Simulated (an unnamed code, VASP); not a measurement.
## Two plane-wave programs on WSe2

Contents of POSCAR:

```
WSe2
1.0
    3.3601316458      0.0000000000      0.0000000000
   -1.6800658229      2.9099593653      0.0000000000
    0.0000000000      0.0000000000     23.4352452386
W Se
2 4
Direct
    0.6666666667      0.3333333333      0.1423922113
    0.3333333333      0.6666666667      0.8576077887
    0.3333333333      0.6666666667      0.2113531704
    0.6666666667      0.3333333333      0.9266195386
    0.3333333333      0.6666666667      0.0733804614
    0.6666666667      0.3333333333      0.7886468296
```

INCAR.step1

```
SYSTEM = WSe2
  ALGO = Normal
  EDIFF = 1E-4
  ENCUT = 520
  GGA = PE
  ISMEAR = 0
  LASPH = .TRUE.
  LCHARG = .FALSE.
  LREAL = .FALSE.
  LWAVE = .TRUE.
  NBANDS = 35
  NELM = 60
  PREC = Accurate
  SIGMA = 0.05
```

File INCAR.step2:

```
SYSTEM = WSe2
  ALGO = Normal
  EDIFF = 1E-6
  ENCUT = 520
  ISIF = 2
  ISMEAR = 0
  ISTART = 1
  LASPH = .TRUE.
  LCHARG = .TRUE.
  LELF = .TRUE.
  LMIXTAU = .TRUE.
  LREAL = .FALSE.
  LVHAR = .TRUE.
  LWAVE = .FALSE.
  METAGGA = R2SCAN
  NBANDS = 35
  NELM = 60
  PREC = Accurate
  SIGMA = 0.05
```

The input KPOINTS:

```
k-points
0
G
  12 12 2
  0 0 0
```

Input for the unnamed code:

```yaml
crystal:
  lattice:
    - [3.3601316458, 0.0, 0.0]
    - [-1.6800658229, 2.9099593653, 0.0]
    - [0.0, 0.0, 23.4352452386]
  atoms:
    - { symbol: W, position: [0.6666666667, 0.3333333333, 0.1423922113] }
    - { symbol: W, position: [0.3333333333, 0.6666666667, 0.8576077887] }
    - { symbol: Se, position: [0.3333333333, 0.6666666667, 0.2113531704] }
    - { symbol: Se, position: [0.6666666667, 0.3333333333, 0.9266195386] }
    - { symbol: Se, position: [0.3333333333, 0.6666666667, 0.0733804614] }
    - { symbol: Se, position: [0.6666666667, 0.3333333333, 0.7886468296] }
basis:
  ecutwfc: 500
kpoints:
  mp_grid: { grid: [12, 12, 2] }
hamiltonian:
  xc: r2scan
scf:
  occupations: { method: gaussian, width: 0.05 }
output:
  forces: true
  stress: true
  eigenvalues: true
```

Alike in both runs: task single point; functional r2SCAN; k mesh 12 × 12 × 2; occupations gaussian, width 0.05 eV; no spin polarisation.

```csv
,VASP,unnamed code
version,VASP 6.6.1,unnamed code
potentials or method,"VASP PAW PBE potentials, release 64 (W_sv, Se)","scalar-relativistic, plane waves, PAW"
plane-wave cutoff (eV),520,500
valence electrons in the cell,52,92
```

|  | VASP | unnamed code | unnamed code less VASP |
| --- | --- | --- | --- |
| gap on the k mesh at the Fermi level (eV) | 1.07 | 1.08 | +0.007 |
| least direct gap on the mesh (eV) | 1.39 | 1.39 | +0.002 |
| rms of the force components (eV/Å) | 0.273 | 0.251 | -0.0216 |

VASP's potentials were made for PBE, not for r2SCAN. Atom by atom the forces differ by 0.022 eV/Å (rms over components). With one functional, cell and mesh, what is left measures potentials, basis and numerics. VASP's potentials hold 52 valence electrons a cell and the unnamed code's 92, so a difference there can come from the potentials and not from the codes.

Spin-orbit coupling is off throughout.

How long it took:

- unnamed code: 28 s of wall time on 1 thread of an Intel Xeon 6975P-C (Granite Rapids), started by `dft run input.yaml --threads 1 --pin off --max-ram 2560MiB --backend cpu --events-out ev --progress --plain --runs-dir out`.

Each run was timed once on a host shared with other jobs, which can slow it. A time includes anything else that the run computed. The unnamed code was a development build.
